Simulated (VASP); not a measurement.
# AlCu (Pm) in VASP: single point with PBEsol

Aim: the single point of AlCu with PBEsol.

Program: VASP 6.6.1. These are calculated values, not measurements. Logs are shortened: lines on timing, memory, paths and dates and some standing lists are left out, and cuts for length are marked.

## (1) The cell of the first run

Symmetry: Pm, No. 6, monoclinic system. The conventional cell has a = 2.956 Å, b = 2.956 Å, c = 2.956 Å, α = 90.00°, β = 90.00°, γ = 90.00°. Within 3.2 Å of Al (site symmetry m) lie 8 Cu at 2.41 to 2.72 Å and 6 Al at 2.96 Å. Cu (site symmetry m) has 8 Al at 2.41 to 2.72 Å and 6 Cu at 2.96 Å within 3.2 Å.

## (2) Single point, PBEsol (atoms displaced along several vibrational modes)

Input file INCAR:

```
PREC = Accurate
ENCUT = 600
EDIFF = 1E-6
ISMEAR = 0
SIGMA = 0.15
LREAL = False
LASPH = True
NELM = 120
ALGO = Normal
ISIF = 2
LWAVE = False
LCHARG = False
GGA = PS
NBANDS = 14
GGA_COMPAT = False
```

Input file KPOINTS:

```
Automatic mesh
0
Gamma
  16 16 16
```

Input file POSCAR:

```
AlCu
1.0
    2.9559960808      0.0000000000      0.0000000000
    0.0000000000      2.9559960808      0.0000000000
    0.0000000000      0.0000000000      2.9559960808
Al Cu
1 1
Direct
   -0.0389039758     -0.0259472604      0.0000000000
    0.5165185711      0.5110171687      0.5000000000
```

Potentials or basis: VASP PAW PBE potentials, release 64 (Al, Cu).

The run is started by

```sh
> cat potpaw_PBE.64/Al/POTCAR potpaw_PBE.64/Cu/POTCAR > POTCAR
> mpirun -np 1 vasp_std > vasp.out
```

OUTCAR:

```text
PREC = Accurate
   ENCUT = 600
   EDIFF = 1E-6
   ISMEAR = 0
   LREAL = False
   LASPH = True
   NELM = 120
   ISIF = 2
   GGA = PS

 ion  position               nearest neighbor table
   1  0.961  0.974  0.000-   2 2.41   2 2.41   2 2.54   2 2.54   2 2.60   2 2.60   2 2.72   2 2.72

   2  0.517  0.511  0.500-   1 2.41   1 2.41   1 2.54   1 2.54   1 2.60   1 2.60   1 2.72   1 2.72

  LATTYP: Found a simple cubic cell.
 ALAT       =     2.9559960808

  Lattice vectors:

 A1 = (   2.9559960808,   0.0000000000,   0.0000000000)
 A2 = (   0.0000000000,   2.9559960808,   0.0000000000)
 A3 = (   0.0000000000,   0.0000000000,   2.9559960808)

Analysis of symmetry for initial positions (statically):
=====================================================================
 Subroutine PRICEL returns:
 Original cell was already a primitive cell.

 Routine SETGRP: Setting up the symmetry group for a
 simple cubic supercell.

 Subroutine GETGRP returns: Found  2 space group operations
 (whereof  2 operations were pure point group operations)
 out of a pool of 48 trial point group operations.

The static configuration has the point symmetry C_1h.

Analysis of symmetry for dynamics (positions and initial velocities):
=====================================================================
 Subroutine PRICEL returns:
 Original cell was already a primitive cell.

 Routine SETGRP: Setting up the symmetry group for a
 simple cubic supercell.

 Subroutine GETGRP returns: Found  2 space group operations
 (whereof  2 operations were pure point group operations)
 out of a pool of 48 trial point group operations.

The dynamic configuration has the point symmetry C_1h.

 Subroutine INISYM returns: Found  2 space group operations
 (whereof  2 operations are pure point group operations),
 and found     1 'primitive' translations

----------------------------------------------------------------------------------------

                                     Primitive cell

  volume of cell :      25.8292

  direct lattice vectors                    reciprocal lattice vectors
     2.955996081  0.000000000  0.000000000     0.338295442  0.000000000  0.000000000
     0.000000000  2.955996081  0.000000000     0.000000000  0.338295442  0.000000000
     0.000000000  0.000000000  2.955996081     0.000000000  0.000000000  0.338295442

  length of vectors
     2.955996081  2.955996081  2.955996081     0.338295442  0.338295442  0.338295442

  position of ions in fractional coordinates (direct lattice)
     0.961096024  0.974052740  0.000000000
     0.516518571  0.511017169  0.500000000

  ion indices of the primitive-cell ions
   primitive index   ion index
                 1           1
                 2           2

----------------------------------------------------------------------------------------

 KPOINTS: Automatic mesh

Automatic generation of k-mesh.
 Grid dimensions read from file:
 generate k-points for:   16   16   16

 Generating k-lattice:

  Cartesian coordinates                     Fractional coordinates (reciprocal lattice)
     0.021143465  0.000000000  0.000000000     0.062500000  0.000000000  0.000000000
     0.000000000  0.021143465  0.000000000     0.000000000  0.062500000  0.000000000
     0.000000000  0.000000000  0.021143465     0.000000000  0.000000000  0.062500000

  Length of vectors
     0.021143465  0.021143465  0.021143465

  Shift w.r.t. Gamma in fractional coordinates (k-lattice)
     0.000000000  0.000000000  0.000000000

 Subroutine IBZKPT returns following result:
 ===========================================

 Found   1170 irreducible k-points:

 Following reciprocal coordinates:
            Coordinates               Weight
  0.000000  0.000000  0.000000      1.000000
  0.062500  0.000000  0.000000      2.000000
  0.000000  0.062500  0.000000      2.000000
  0.000000  0.000000  0.062500      2.000000
  0.125000  0.000000  0.000000      2.000000
  0.000000  0.125000  0.000000      2.000000
[... 16 lines left out ...]
  0.500000  0.000000  0.000000      1.000000
  0.000000  0.500000  0.000000      1.000000
 [... further k-points ...]
   k-points           NKPTS =   1170   k-points in BZ     NKDIM =   1170   number of bands    NBANDS=     14
   number of dos      NEDOS =    301   number of ions     NIONS =      2
   total plane-waves  NPLWV =  13824
   dimension x,y,z NGX =    24 NGY =   24 NGZ =   24
   dimension x,y,z NGXF=    48 NGYF=   48 NGZF=   48
   ions per type =               1   1
   NGX,Y,Z   is equivalent  to a cutoff of  13.50, 13.50, 13.50 a.u.
   NGXF,Y,Z  is equivalent  to a cutoff of  27.00, 27.00, 27.00 a.u.
 SYSTEM =  unknown system
   PREC   = accura    normal or accurate (medium, high low for compatibility)
   ISTART =      0    job   : 0-new  1-cont  2-samecut
   ICHARG =      2    charge: 1-file 2-atom 10-const
   ISPIN  =      1    spin polarized calculation?
   LNONCOLLINEAR =      F non collinear calculations
   LSORBIT =      F    spin-orbit coupling
   LASPH  =      T    aspherical Exc in radial PAW
   ENCUT  =  600.0 eV  44.10 Ry    6.64 a.u.   5.90  5.90  5.90*2*pi/ulx,y,z
   NELM   =    120;   NELMIN=  2; NELMDL= -5     # of ELM steps
   EDIFF  = 0.1E-05   stopping-criterion for ELM
   LREAL  =      F    real-space projection
   EDIFFG = 0.1E-04   stopping-criterion for IOM
   NSW    =      0    number of steps for IOM
   IBRION =     -1    ionic relax: 0-MD 1-quasi-New 2-CG
   NFREE  =      0    steps in history (QN), initial steepest desc. (CG)
   ISIF   =      2    stress and relaxation
   ISYM   =      2    0-nonsym 1-usesym 2-fastsym
   POTIM  = 0.5000    time-step for ionic-motion
   TEBEG  =    0.0;   TEEND  =   0.0 temperature during run
   PSTRESS=    0.0 pullay stress
   NELECT =      14.0000    total number of electrons
   NUPDOWN=      -1.0000    fix difference up-down
   EMIN   =  10.00;   EMAX   =-10.00  energy-range for DOS
   EFERMI =   0.00;   METHOD = LEGACY
   ISMEAR =     0;   SIGMA  =   0.15  broadening in eV -4-tet -1-fermi 0-gaus
   EFERMI_NEDOS =   21; number of points for ismear=-14 and -15
   IALGO  =     38    algorithm
   IMIX   =      4    mixing-type and parameters
     AMIX     =   0.40;   BMIX     =  1.00
     AMIX_MAG =   1.60;   BMIX_MAG =  1.00
  volume/ion in A,a.u.               =      12.91        87.15
  Fermi-wavevector in a.u.,A,eV,Ry     =   1.334792  2.522391 24.241094  1.781670
  Thomas-Fermi vector in A             =   2.463546
   LORBIT       =      0    0 simple, 1 ext, 2 COOP (PROOUT), +10 PAW based schemes
   GGA     = PS    functional components
   LHFCALC =     F    Hartree Fock is set to
   AEXX    =    0.0000 exact exchange contribution
   IVDW    =     0    specifies the selected vdW correction
   LEPSILON=     F    determine dielectric tensor
   LRPA    =     F    only Hartree local field effects (RPA)
 non-spin polarized calculation
 Gauss-broadening in eV      SIGMA  =   0.15
  energy-cutoff  :      600.00
  volume of cell :       25.83
 maximum number of plane-waves:       912
   NGX = 11   NGY = 11   NGZ = 11

 number of electron      14.0000004 magnetization

 Free energy of the ion-electron system (eV)
  ---------------------------------------------------
  ext. energy  EPLUGINS =         0.00000000
  ---------------------------------------------------
  free energy    TOTEN  =        -8.62762308 eV

  energy without entropy =       -8.62115484  energy(sigma->0) =       -8.62438896

 E-fermi :   9.5025     XC(G=0): -11.7980

 val. band max:        9.4939754129   @ k =   0.4375   0.4375   0.2500
 cond. band min:       9.5045900389   @ k =  -0.1875   0.3750   0.3750
 fundamental gap:      0.0106146260
 Fermi energy:         9.5024952156

 k-point     1 :       0.0000    0.0000    0.0000
  band No.  band energies     occupation
      1      -2.3333      2.00000
      2       4.3205      2.00000
      3       4.3375      2.00000
      4       5.3923      2.00000
      5       5.4280      2.00000
      6       5.4339      2.00000
      7      13.4181      0.00000
      8      13.4240      0.00000
      9      13.4722      0.00000
     10      15.8788      0.00000
     11      15.8840      0.00000
     12      19.9157      0.00000
     13      28.0519      0.00000
     14      28.0626      0.00000

 k-point     2 :       0.0625    0.0000    0.0000
  band No.  band energies     occupation
      1      -2.2655      2.00000
      2       4.3302      2.00000
      3       4.3419      2.00000
      4       5.3835      2.00000
      5       5.4089      2.00000
      6       5.4254      2.00000
      7      12.5970      0.00000
      8      13.4999      0.00000
      9      13.5286      0.00000
     10      15.9067      0.00000
     11      16.6174      0.00000
     12      20.1851      0.00000
     13      27.2749      0.00000
     14      27.2826      0.00000

 k-point     3 :       0.0000    0.0625    0.0000
  band No.  band energies     occupation
      1      -2.2654      2.00000
      2       4.3267      2.00000
      3       4.3456      2.00000
      4       5.3780      2.00000
      5       5.4089      2.00000
      6       5.4307      2.00000
      7      12.5750      0.00000
      8      13.5003      0.00000
      9      13.5630      0.00000
     10      15.9038      0.00000
     11      16.6007      0.00000
     12      20.1924      0.00000
     13      27.2903      0.00000
     14      27.3255      0.00000
[... 324 lines left out ...]
 k-point    23 :       0.5000    0.0000    0.0000
  band No.  band energies     occupation
      1       1.4848      2.00000
      2       1.9611      2.00000
      3       4.6022      2.00000
      4       4.9606      2.00000
      5       4.9779      2.00000
      6       5.4630      2.00000
      7       6.2283      2.00000
      8      16.7618      0.00000
      9      17.4859      0.00000
     10      17.5136      0.00000
     11      18.4476      0.00000
     12      18.4931      0.00000
     13      21.3469      0.00000
     14      22.3326      0.00000

 k-point    24 :       0.0000    0.5000    0.0000
  band No.  band energies     occupation
      1       1.5644      2.00000
      2       1.8810      2.00000
      3       4.6109      2.00000
      4       4.9444      2.00000
      5       4.9815      2.00000
      6       5.4732      2.00000
      7       6.2141      2.00000
      8      16.7518      0.00000
      9      17.5804      0.00000
     10      17.6517      0.00000
     11      18.2967      0.00000
     12      18.4060      0.00000
     13      21.5335      0.00000
     14      22.1627      0.00000

 [... further k-points ...]

------------------------ aborting loop because EDIFF is reached ----------------------------------------

  FORCE on cell =-STRESS in cart. coord.  units (eV):
  Direction    XX          YY          ZZ          XY          YZ          ZX
  --------------------------------------------------------------------------------------
  -------------------------------------------------------------------------------------
  Total        0.3194239      0.4242468      0.5208408      0.3715081      0.0000000      0.0000000
  in kB       19.8137416     26.3158628     32.3075514     23.0445019      0.0000000      0.0000000
  external PRESSURE =      26.1457186 kB  Pullay stress =       0.0000000 kB

 VOLUME and BASIS-vectors are now :
 -----------------------------------------------------------------------------
  energy-cutoff  :      600.00
  volume of cell :       25.83
      direct lattice vectors                 reciprocal lattice vectors
     2.955996081  0.000000000  0.000000000     0.338295442  0.000000000  0.000000000
     0.000000000  2.955996081  0.000000000     0.000000000  0.338295442  0.000000000
     0.000000000  0.000000000  2.955996081     0.000000000  0.000000000  0.338295442

 POSITION                                       TOTAL-FORCE (eV/Angst)
 -----------------------------------------------------------------------------------
      2.84100      2.87930      0.00000         0.768528      0.539787      0.000000
      1.52683      1.51056      1.47800        -0.768528     -0.539787      0.000000
 -----------------------------------------------------------------------------------
    total drift:                                0.001088      0.000274     -0.000016

  FREE ENERGIE OF THE ION-ELECTRON SYSTEM (eV)
  ---------------------------------------------------
  free  energy   TOTEN  =        -8.6276230814 eV

  energy  without entropy=       -8.6211548354  energy(sigma->0) =       -8.62438896
```

Run time: 6.7 min. Hardware: 1 thread of Oxide Virtual Turin-like, shared host; peak memory 0.58 GiB.

Results:

| Property | Result |
| --- | --- |
| Free energy | -8.6276 eV |
| Pressure | 2.6 GPa |
| Largest force | 0.939 eV/Å |
| Band gap on the k mesh | zero (bands 7 and 8 overlap by 4.82 eV) |

Forces in eV/Å, atoms in the order of the input:
```
Al   0.769  0.540  0.000
Cu  -0.769 -0.540  0.000
```

Stress tensor (GPa, compression positive):
```
1.98 2.30 0.00
2.30 2.63 0.00
0.00 0.00 3.23
```

Levels at points of the mesh, in eV from the Fermi level:
```
           k point  band 3  band 4  band 5  band 6  band 7  band 8  band 9  band 10  band 11  band 12
(0.00, 0.00, 0.00)   -5.16   -4.11   -4.07   -4.07    3.92    3.92    3.97     6.38     6.38    10.41
(0.50, 0.00, 0.00)   -4.90   -4.54   -4.52   -4.04   -3.27    7.26    7.98     8.01     8.95     8.99
(0.00, 0.50, 0.00)   -4.89   -4.56   -4.52   -4.03   -3.29    7.25    8.08     8.15     8.79     8.90
(0.00, 0.00, 0.50)   -4.88   -4.56   -4.53   -4.02   -3.30    7.24    8.20     8.29     8.65     8.78
(0.50, 0.50, 0.00)   -4.46   -4.42   -3.89   -3.81   -3.67   -0.88   -0.06    10.52    12.73    13.07
(0.00, 0.50, 0.50)   -4.50   -4.48   -3.83   -3.80   -3.68   -0.90   -0.05    10.57    12.54    12.58
(0.50, 0.00, 0.50)   -4.48   -4.45   -3.87   -3.80   -3.68   -0.89   -0.06    10.54    12.63    12.77
(0.50, 0.50, 0.50)   -5.70   -3.66   -3.65    0.47    0.50    0.65    1.86     2.29     2.42     2.68
```

Caveat: the cell differs from its parent crystal (atoms displaced along several vibrational modes); the PAW data sets were made with another functional, which shifts forces and pressure a little.
